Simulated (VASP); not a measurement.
A run of VASP 6.6.1 is set up as follows.

POSCAR

```
Mn
1.0
    3.8753131378      0.0000000000      0.0000000000
   -1.9376565689      3.3561196250      0.0000000000
    0.0000000000      0.0000000000      2.4190879423
Mn
3
Direct
    0.0000000000      0.0000000000      0.0000000000
    0.3333333333      0.6666666667      0.5000000000
    0.6666666667      0.3333333333      0.5000000000
```

File INCAR.step1:

```
  ALGO = Normal
  EDIFF = 1E-4
  ENCUT = 520
  GGA = PE
  ISMEAR = -1
  LASPH = T
  LCHARG = F
  LREAL = F
  LWAVE = T
  NBANDS = 26
  NELM = 80
  PREC = Accurate
  SIGMA = 0.1
```

File INCAR.step2:

```
  ALGO = Normal
  EDIFF = 1E-7
  ENCUT = 520
  ISIF = 2
  ISMEAR = -1
  ISTART = 1
  LASPH = T
  LCHARG = F
  LMIXTAU = T
  LREAL = F
  LWAVE = F
  METAGGA = R2SCAN
  NBANDS = 26
  NELM = 80
  PREC = Accurate
  SIGMA = 0.1
```

The input KPOINTS:

```
k-points
0
Gamma
  12 12 17
```

Potentials or basis: VASP PAW PBE potentials, release 64 (Mn_pv).

Command:

```console
$ cat potpaw_PBE.64/Mn_pv/POTCAR > POTCAR
$ cp INCAR.step1 INCAR
$ mpirun -np 1 vasp_std > vasp.out
$ cp INCAR.step2 INCAR
$ mpirun -np 1 vasp_std > vasp.out
```

Question: Predict the pressure.

Answer: 0.4 GPa.

Stress tensor (GPa, compression positive):
```
0.32 0.00 0.00
0.00 0.32 0.00
0.00 0.00 0.53
```

Caveat: the PAW data sets were made with another functional, which shifts forces and pressure a little; the run has no spin polarisation. Spin polarisation is off, so any magnetic state and its effect on volume and gap are missing.

Time and hardware: the r2SCAN single point behind this (3 atoms in its input) needed 4.1 min of wall time on one MPI rank of Intel Xeon Platinum 8481C (Sapphire Rapids). The host was shared, so the time is rough.
